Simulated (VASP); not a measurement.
# ZnS (P6_3mc) in VASP: further runs

The runs below take ZnS through single point, with HSE06.

Everything below comes from runs of VASP 6.6.1. Logs are shortened: lines on timing, memory, paths and dates and some standing lists are left out, and cuts for length are marked.

## Step 1: The cell of the first run

Symmetry: P6_3mc, No. 186, hexagonal system. The conventional cell has a = 3.920 Å, b = 3.920 Å, c = 6.138 Å, α = 90.00°, β = 90.00°, γ = 120.00°. Within 3.1 Å of Zn (site symmetry 3m) lie 4 S at 2.35 to 2.38 Å. Within 3.1 Å of S (site symmetry 3m) lie 4 Zn at 2.35 to 2.38 Å.

## Step 2: Single point, HSE06 (epitaxial xy strain +3.0%)

POSCAR reads:

```
ZnS
1.0
    3.9196143824      0.0000000000      0.0000000000
   -1.9598071912      3.3944856282      0.0000000000
    0.0000000000      0.0000000000      6.1383776671
Zn S
2 2
Direct
    0.3333333333      0.6666666667     -0.0036575881
    0.6666666667      0.3333333333      0.4963424119
    0.3333333333      0.6666666667      0.3786575881
    0.6666666667      0.3333333333      0.8786575881
```

INCAR.step1 reads:

```
SYSTEM = ZnS
PREC = Accurate ; ENCUT = 520
EDIFF = 1E-5 ; ISMEAR = 0
SIGMA = 0.01 ; LREAL = .FALSE.
LASPH = .TRUE. ; NELM = 60
ALGO = Normal ; ISIF = 2
LWAVE = .TRUE. ; LCHARG = .FALSE.
NBANDS = 26 ; GGA = PE
KPAR = 4
```

INCAR.step2 reads:

```
SYSTEM = ZnS
PREC = Accurate ; ENCUT = 520
EDIFF = 1E-6 ; ISMEAR = 0
SIGMA = 0.01 ; LREAL = .FALSE.
LASPH = .TRUE. ; NELM = 60
ALGO = Normal ; ISIF = 2
LWAVE = .FALSE. ; LCHARG = .FALSE.
GGA = PE ; LHFCALC = .TRUE.
HFSCREEN = 0.2079 ; PRECFOCK = Normal
NBANDS = 26 ; ISTART = 1
KPAR = 4
```

KPOINTS reads:

```
Automatic mesh
0
G
  6 6 4
  0 0 0
```

Potentials or basis: VASP PAW PBE potentials, release 64 (Zn, S).

Run with:

```bash
$ cat potpaw_PBE.64/Zn/POTCAR potpaw_PBE.64/S/POTCAR > POTCAR
$ cp INCAR.step1 INCAR
$ mpirun -np 4 vasp_std > vasp.out
$ cp INCAR.step2 INCAR
$ mpirun -np 4 vasp_std > vasp.out
```

OUTCAR:

```text
SYSTEM = ZnS
   PREC = Accurate
   ENCUT = 520
   EDIFF = 1E-6
   ISMEAR = 0
   LREAL = .FALSE.
   LASPH = .TRUE.
   NELM = 60
   ISIF = 2
   GGA = PE
   LHFCALC = .TRUE.
   HFSCREEN = 0.2079
   PRECFOCK = Normal
   ISTART = 1

 ion  position               nearest neighbor table
   1  0.333  0.667  0.996-   3 2.35   4 2.38   4 2.38   4 2.38
   2  0.667  0.333  0.496-   4 2.35   3 2.38   3 2.38   3 2.38
   3  0.333  0.667  0.379-   1 2.35   2 2.38   2 2.38   2 2.38
   4  0.667  0.333  0.879-   2 2.35   1 2.38   1 2.38   1 2.38

  LATTYP: Found a hexagonal cell.
 ALAT       =     3.9196143824
 C/A-ratio  =     1.5660667270

  Lattice vectors:

 A1 = (   3.9196143824,   0.0000000000,   0.0000000000)
 A2 = (  -1.9598071912,   3.3944856282,   0.0000000000)
 A3 = (   0.0000000000,   0.0000000000,   6.1383776671)

Analysis of symmetry for initial positions (statically):
=====================================================================
 Subroutine PRICEL returns:
 Original cell was already a primitive cell.

 Routine SETGRP: Setting up the symmetry group for a
 hexagonal supercell.

 Subroutine GETGRP returns: Found 12 space group operations
 (whereof  6 operations were pure point group operations)
 out of a pool of 24 trial point group operations.

The static configuration has the point symmetry C_3v.
 The point group associated with its full space group is C_6v.

Analysis of symmetry for dynamics (positions and initial velocities):
=====================================================================
 Subroutine PRICEL returns:
 Original cell was already a primitive cell.

 Routine SETGRP: Setting up the symmetry group for a
 hexagonal supercell.

 Subroutine GETGRP returns: Found 12 space group operations
 (whereof  6 operations were pure point group operations)
 out of a pool of 24 trial point group operations.

The dynamic configuration has the point symmetry C_3v.
 The point group associated with its full space group is C_6v.

 Subroutine INISYM returns: Found 12 space group operations
 (whereof  6 operations are pure point group operations),
 and found     1 'primitive' translations

[... 98 lines left out ...]
   IBRION =     -1    ionic relax: 0-MD 1-quasi-New 2-CG
   NFREE  =      0    steps in history (QN), initial steepest desc. (CG)
   ISIF   =      2    stress and relaxation
   ISYM   =      3    0-nonsym 1-usesym 2-fastsym
   POTIM  = 0.5000    time-step for ionic-motion
   TEBEG  =    0.0;   TEEND  =   0.0 temperature during run
   PSTRESS=    0.0 pullay stress
   NELECT =      36.0000    total number of electrons
   NUPDOWN=      -1.0000    fix difference up-down
   EMIN   =  10.00;   EMAX   =-10.00  energy-range for DOS
   EFERMI =   0.00;   METHOD = LEGACY
   ISMEAR =     0;   SIGMA  =   0.01  broadening in eV -4-tet -1-fermi 0-gaus
   EFERMI_NEDOS =   21; number of points for ismear=-14 and -15
   IALGO  =     38    algorithm
   IMIX   =      1    mixing-type and parameters
     AMIX     =   0.40;   BMIX     =  1.00
     AMIX_MAG =   1.60;   BMIX_MAG =  1.00
  volume/ion in A,a.u.               =      20.42       137.79
  Fermi-wavevector in a.u.,A,eV,Ry     =   1.245906  2.354421 21.120083  1.552282
  Thomas-Fermi vector in A             =   2.380108
   LORBIT       =      0    0 simple, 1 ext, 2 COOP (PROOUT), +10 PAW based schemes
   GGA     = PE    functional components
   LHFCALC =     T    Hartree Fock is set to
   PRECFOCK=normal    Normal, Fast or Accurate (Low or Medium for compatibility)
   ENCUT4O =  -1.0   cutoff for four orbital integrals eV
   NKREDX  =     1    reduce k-point grid by
   NKREDY  =     1    reduce k-point grid by
   NKREDZ  =     1    reduce k-point grid by
   AEXX    =    0.2500 exact exchange contribution
   HFSCREEN=    0.2079 screening length (either q_TF or 0.3 A-1)
   HFSCREENC=   0.2079 screening length for correlation (either q_TF or 0.3 A-1)
   ENCUTFOCK=  -1.0 apply spherical cutoff to Coloumb kernel
   IVDW    =     0    specifies the selected vdW correction
   LEPSILON=     F    determine dielectric tensor
   LRPA    =     F    only Hartree local field effects (RPA)
 non-spin polarized calculation
 Gauss-broadening in eV      SIGMA  =   0.01
  energy-cutoff  :      520.00
  volume of cell :       81.67
 maximum number of plane-waves:      2231
 NGX is ok and might be reduce to    30

 number of electron      35.9999982 magnetization

 Free energy of the ion-electron system (eV)
  ---------------------------------------------------
  ext. energy  EPLUGINS =         0.00000000
  ---------------------------------------------------
  free energy    TOTEN  =       -16.70426797 eV

  energy without entropy =      -16.70426797  energy(sigma->0) =      -16.70426797

 E-fermi :   1.2094     XC(G=0):  -7.8385

 val. band max:        1.1525270073   @ k =   0.0000   0.0000   0.0000
 cond. band min:       4.3474262594   @ k =   0.0000   0.0000   0.0000
 fundamental gap:      3.1948992522
 Fermi energy:         1.2094448139

 k-point     1 :       0.0000    0.0000    0.0000
  band No.  band energies     occupation
      1     -13.0096      2.00000
      2     -11.9942      2.00000
      3      -6.6372      2.00000
      4      -6.6368      2.00000
      5      -6.6368      2.00000
      6      -6.5656      2.00000
[... 598 lines left out ...]
     25      12.0115      0.00000
     26      12.0116      0.00000

------------------------ aborting loop because EDIFF is reached ----------------------------------------

  FORCE on cell =-STRESS in cart. coord.  units (eV):
  Direction    XX          YY          ZZ          XY          YZ          ZX
  --------------------------------------------------------------------------------------
  -------------------------------------------------------------------------------------
  Total       -1.4593961     -1.4593961      0.6664856      0.0000000      0.0000000      0.0000000
  in kB      -28.6294389    -28.6294389     13.0746605      0.0000000      0.0000000      0.0000000
  external PRESSURE =     -14.7280725 kB  Pullay stress =       0.0000000 kB

 VOLUME and BASIS-vectors are now :
 -----------------------------------------------------------------------------
  energy-cutoff  :      520.00
  volume of cell :       81.67
      direct lattice vectors                 reciprocal lattice vectors
     3.919614382  0.000000000  0.000000000     0.255127138  0.147297722  0.000000000
    -1.959807191  3.394485628  0.000000000     0.000000000  0.294595444  0.000000000
     0.000000000  0.000000000  6.138377667     0.000000000  0.000000000  0.162909494

 POSITION                                       TOTAL-FORCE (eV/Angst)
 -----------------------------------------------------------------------------------
     -0.00000      2.26299      6.11593         0.000000      0.000000     -0.015792
      1.95981      1.13150      3.04674        -0.000000     -0.000000     -0.015792
     -0.00000      2.26299      2.32434        -0.000000      0.000000      0.015792
      1.95981      1.13150      5.39353         0.000000      0.000000      0.015792
 -----------------------------------------------------------------------------------
    total drift:                                0.000000      0.000023     -0.002707

  FREE ENERGIE OF THE ION-ELECTRON SYSTEM (eV)
  ---------------------------------------------------
  free  energy   TOTEN  =       -16.7042679734 eV

  energy  without entropy=      -16.7042679734  energy(sigma->0) =      -16.70426797
```

Run time: 39 min. Hardware: 4 MPI ranks of AMD EPYC 9R45 (Zen 5), shared host; peak memory 0.34 GiB.

What came out:

```yaml
Free_energy: -16.7043 eV
Pressure: -1.5 GPa
Largest_force: 0.016 eV/Å
Band_gap_on_the_k_mesh: 3.19 eV
```

Forces in eV/Å, atoms in the order of the input:
```
Zn   0.000  0.000 -0.016
Zn   0.000  0.000 -0.016
S    0.000  0.000  0.016
S    0.000  0.000  0.016
```

Caveat: the cell differs from its parent crystal (epitaxial xy strain +3.0%); the PAW data sets were made with another functional, which shifts forces and pressure a little.

## Step 3: Single point, HSE06 (epitaxial xy strain +4.0%)

POSCAR reads:

```
ZnS
1.0
    3.9576688909      0.0000000000      0.0000000000
   -1.9788344454      3.4274417993      0.0000000000
    0.0000000000      0.0000000000      6.1040543255
Zn S
2 2
Direct
    0.3333333333      0.6666666667     -0.0048323387
    0.6666666667      0.3333333333      0.4951676613
    0.3333333333      0.6666666667      0.3798323387
    0.6666666667      0.3333333333      0.8798323387
```

INCAR.step1 reads:

```
SYSTEM = ZnS
PREC = Accurate
ENCUT = 520
EDIFF = 1E-5
ISMEAR = 0
SIGMA = 0.01
LREAL = .False.
LASPH = .True.
NELM = 80
ALGO = Normal
ISIF = 2
LWAVE = .True.
LCHARG = .False.
NBANDS = 26
GGA = PE
KPAR = 4
```

INCAR.step2 reads:

```
SYSTEM = ZnS
PREC = Accurate
ENCUT = 520
EDIFF = 1E-7
ISMEAR = 0
SIGMA = 0.01
LREAL = .False.
LASPH = .True.
NELM = 80
ALGO = Normal
ISIF = 2
LWAVE = .False.
LCHARG = .False.
GGA = PE
LHFCALC = .True.
HFSCREEN = 0.2079
PRECFOCK = Normal
NBANDS = 26
ISTART = 1
KPAR = 4
```

KPOINTS reads:

```
Automatic mesh
0
Gamma
  6 6 4
  0 0 0
```

Potentials or basis: VASP PAW PBE potentials, release 64 (Zn, S).

Run with:

```bash
$ cat potpaw_PBE.64/Zn/POTCAR potpaw_PBE.64/S/POTCAR > POTCAR
$ cp INCAR.step1 INCAR
$ mpirun -np 4 vasp_std > vasp.out
$ cp INCAR.step2 INCAR
$ mpirun -np 4 vasp_std > vasp.out
```

OUTCAR:

```text
SYSTEM = ZnS
   PREC = Accurate
   ENCUT = 520
   EDIFF = 1E-7
   ISMEAR = 0
   LREAL = .False.
   LASPH = .True.
   NELM = 80
   ISIF = 2
   GGA = PE
   LHFCALC = .True.
   HFSCREEN = 0.2079
   PRECFOCK = Normal
   ISTART = 1

 ion  position               nearest neighbor table
   1  0.333  0.667  0.995-   3 2.35   4 2.39   4 2.39   4 2.39
   2  0.667  0.333  0.495-   4 2.35   3 2.39   3 2.39   3 2.39
   3  0.333  0.667  0.380-   1 2.35   2 2.39   2 2.39   2 2.39
[... 816 lines left out ...]
  Direction    XX          YY          ZZ          XY          YZ          ZX
  --------------------------------------------------------------------------------------
  -------------------------------------------------------------------------------------
  Total       -2.1342528     -2.1342528      0.6660296     -0.0000000      0.0000000      0.0000000
  in kB      -41.2979510    -41.2979510     12.8877232     -0.0000000      0.0000000      0.0000000
  external PRESSURE =     -23.2360596 kB  Pullay stress =       0.0000000 kB

 VOLUME and BASIS-vectors are now :
 -----------------------------------------------------------------------------
  energy-cutoff  :      520.00
  volume of cell :       82.80
      direct lattice vectors                 reciprocal lattice vectors
     3.957668891  0.000000000  0.000000000     0.252673993  0.145881398  0.000000000
    -1.978834445  3.427441799  0.000000000     0.000000000  0.291762795  0.000000000
     0.000000000  0.000000000  6.104054325     0.000000000  0.000000000  0.163825541

 POSITION                                       TOTAL-FORCE (eV/Angst)
 -----------------------------------------------------------------------------------
     -0.00000      2.28496      6.07456         0.000000     -0.000000     -0.020009
      1.97883      1.14248      3.02253         0.000000      0.000000     -0.020009
     -0.00000      2.28496      2.31852        -0.000000      0.000000      0.020009
      1.97883      1.14248      5.37054         0.000000     -0.000000      0.020009
 -----------------------------------------------------------------------------------
    total drift:                               -0.000000     -0.000002     -0.001040

  FREE ENERGIE OF THE ION-ELECTRON SYSTEM (eV)
  ---------------------------------------------------
  free  energy   TOTEN  =       -16.6665901812 eV

  energy  without entropy=      -16.6665901812  energy(sigma->0) =      -16.66659018
```

OUTCAR.step1:

```text
SYSTEM = ZnS
   PREC = Accurate
   ENCUT = 520
   EDIFF = 1E-5
   ISMEAR = 0
   LREAL = .False.
   LASPH = .True.
   NELM = 80
[... 834 lines left out ...]
      1.97883      1.14248      3.02253        -0.000000     -0.000000     -0.017818
     -0.00000      2.28496      2.31852         0.000000     -0.000000      0.017818
      1.97883      1.14248      5.37054        -0.000000      0.000000      0.017818
 -----------------------------------------------------------------------------------
    total drift:                               -0.000000     -0.000000     -0.000855

  FREE ENERGIE OF THE ION-ELECTRON SYSTEM (eV)
  ---------------------------------------------------
  free  energy   TOTEN  =       -13.6262702654 eV

  energy  without entropy=      -13.6262702654  energy(sigma->0) =      -13.62627027
```

OSZICAR.step1:

```text
N       E                     dE             d eps       ncg     rms          rms(c)
DAV:   1     0.245550395394E+03    0.24555E+03   -0.17034E+04  1092   0.166E+03
DAV:   2     0.112709831730E+02   -0.23428E+03   -0.22507E+03  1140   0.347E+02
DAV:   3    -0.138514283482E+02   -0.25122E+02   -0.24859E+02  1322   0.112E+02
DAV:   4    -0.144844277910E+02   -0.63300E+00   -0.63153E+00  1218   0.180E+01
DAV:   5    -0.144943789493E+02   -0.99512E-02   -0.99472E-02  1298   0.224E+00    0.897E+00
DAV:   6    -0.136359212207E+02    0.85846E+00   -0.16529E+00  1656   0.358E+01    0.698E+00
DAV:   7    -0.136296765242E+02    0.62447E-02   -0.11131E+00  1166   0.616E+00    0.332E+00
DAV:   8    -0.136251845257E+02    0.44920E-02   -0.35775E-02  1402   0.199E+00    0.891E-01
DAV:   9    -0.136258506228E+02   -0.66610E-03   -0.73010E-03  1418   0.138E+00    0.213E-01
DAV:  10    -0.136260413526E+02   -0.19073E-03   -0.74839E-04  1284   0.317E-01    0.889E-02
DAV:  11    -0.136262725104E+02   -0.23116E-03   -0.38658E-04  1146   0.122E-01    0.600E-02
DAV:  12    -0.136262702654E+02    0.22450E-05   -0.10256E-05   946   0.245E-02
   1 F= -.13626270E+02 E0= -.13626270E+02  d E =-.102464E-30
```

Wall time 50 min (4 MPI ranks of AMD EPYC 9R45 (Zen 5), shared host); peak memory 0.34 GiB.

What came out:

```yaml
Free_energy: -16.6666 eV
Pressure: -2.3 GPa
Largest_force: 0.020 eV/Å
Band_gap_on_the_k_mesh: 3.09 eV
```

Forces in eV/Å, atoms in the order of the input:
```
Zn   0.000  0.000 -0.020
Zn   0.000  0.000 -0.020
S    0.000  0.000  0.020
S    0.000  0.000  0.020
```

Caveat: the cell differs from its parent crystal (epitaxial xy strain +4.0%); the stress differs along the axes, from -4 to 1 GPa; the PAW data sets were made with another functional, which shifts forces and pressure a little.
